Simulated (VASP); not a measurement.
Zn3Se2S: single point with PBE

Zn3Se2S:

```
CELL_PARAMETERS angstrom
5.97127 -3.44503 0.00000
5.97127 3.44503 0.00000
0.00000 0.00000 6.52746
ATOMIC_POSITIONS crystal
Zn 0.16631 0.51215 0.49965
Zn 0.84450 0.15550 0.51656
Zn 0.48785 0.83369 0.49965
Zn 0.51215 0.16631 0.99965
Zn 0.15550 0.84450 0.01656
Zn 0.83369 0.48785 0.99965
Se 0.16679 0.50344 0.87950
Se 0.49656 0.83321 0.87950
Se 0.50344 0.16679 0.37950
Se 0.83321 0.49656 0.37950
S 0.83746 0.16254 0.88014
S 0.16254 0.83746 0.38014
```

```yaml
Program: VASP 6.6.1
Task: single point
Functional: PBE
Potentials_or_basis: VASP PAW PBE potentials, release 64 (Zn, Se, S)
Cutoff: 520 eV
k_mesh: 6 × 6 × 4
Occupations: gaussian, width 0.02 eV
Spin: no spin polarisation
```

* Pressure: 0.2 GPa
* Largest force: 0.006 eV/Å
* Band gap on the k mesh: 1.47 eV

Forces in eV/Å, atoms in the order of the input:
```
Zn   0.001  0.001 -0.006
Zn   0.000 -0.002  0.002
Zn  -0.001  0.001 -0.006
Zn   0.001 -0.001 -0.006
Zn   0.000  0.002  0.002
Zn  -0.001 -0.001 -0.006
Se  -0.002 -0.001  0.006
Se   0.002 -0.001  0.006
Se  -0.002  0.001  0.006
Se   0.002  0.001  0.006
S    0.000  0.001 -0.003
S    0.000 -0.001 -0.003
```

Levels at points of the mesh, in eV from the valence-band top:
| k point | band 51 | band 52 | band 53 | band 54 | band 55 | band 56 | band 57 | band 58 |
| --- | --- | --- | --- | --- | --- | --- | --- | --- |
| (0.00, 0.00, 0.00) | -0.82 | -0.08 | -0.01 | 0.00 | 1.47 | 2.52 | 4.08 | 4.09 |
| (0.50, 0.00, 0.00) | -0.83 | -0.80 | -0.73 | -0.67 | 3.28 | 3.70 | 3.79 | 3.79 |
| (0.50, 0.50, 0.00) | -0.93 | -0.89 | -0.65 | -0.58 | 3.27 | 3.69 | 3.77 | 3.80 |
| (0.00, 0.00, 0.50) | -0.45 | -0.45 | -0.43 | -0.43 | 2.96 | 2.96 | 3.90 | 3.90 |
| (0.50, 0.00, 0.50) | -1.35 | -1.35 | -1.25 | -1.25 | 3.10 | 3.10 | 4.14 | 4.14 |
| (0.50, 0.50, 0.50) | -1.35 | -1.35 | -1.26 | -1.26 | 3.09 | 3.09 | 4.13 | 4.13 |

Run time: 26 min on 1 thread of Intel Xeon 8481C, on a shared host, peak memory 0.73 GiB.
